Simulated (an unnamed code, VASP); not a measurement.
## Mg2B3: VASP beside the unnamed code

```
Mg B
1.0
     4.29169    0.00000    0.00000
     0.00000    4.29169    0.00000
     0.00000    0.00000    4.29169
Mg B
2 3
Direct
  0.50000 0.50000 0.50000
  0.00000 0.00000 0.00000
  0.00000 0.50000 0.50000
  0.50000 0.00000 0.50000
  0.50000 0.50000 0.00000
```

Alike in both runs: functional PBE; k mesh 10 × 10 × 10; occupations gaussian, width 0.1 eV; no spin polarisation.

The unnamed code relaxed the structure, and its values are those at the end. VASP's run is a single point on that final structure, the one shown.

|  | VASP | unnamed code |
| --- | --- | --- |
| version | VASP 6.6.1 | unnamed code |
| potentials or method | VASP PAW PBE potentials, release 64 (Mg, B) | scalar-relativistic, plane waves, PAW |
| plane-wave cutoff (eV) | 600 | 420 |
| valence electrons in the cell | 13 | 29 |

The unnamed code gave:

| Property | Result |
| --- | --- |
| gap on the k mesh at the Fermi level (eV) | none |
| pressure (GPa) | 0.0 |

Problem. Estimate VASP's values.

Solution. gap on the k mesh at the Fermi level (eV): none; pressure (GPa): 0.1.

A gap of «none» marks a metal or a gap that the smearing closes. With one functional, cell and mesh, what is left measures potentials, basis and numerics. VASP's potentials hold 13 valence electrons a cell and the unnamed code's 29, so a difference there can come from the potentials and not from the codes.

Time and hardware:

- unnamed code: 15 s of wall time on 1 thread of an Arm Neoverse V2, started by `dft run input.yaml --threads 1 --pin off --max-ram 2560MiB --backend cpu --events-out ev --progress --plain --runs-dir out`.

Each run was timed once on a host shared with other jobs, which can slow it. The unnamed code's time covers its whole relaxation, of 4 steps. The unnamed code was a development build. These times show the scale of the cost.
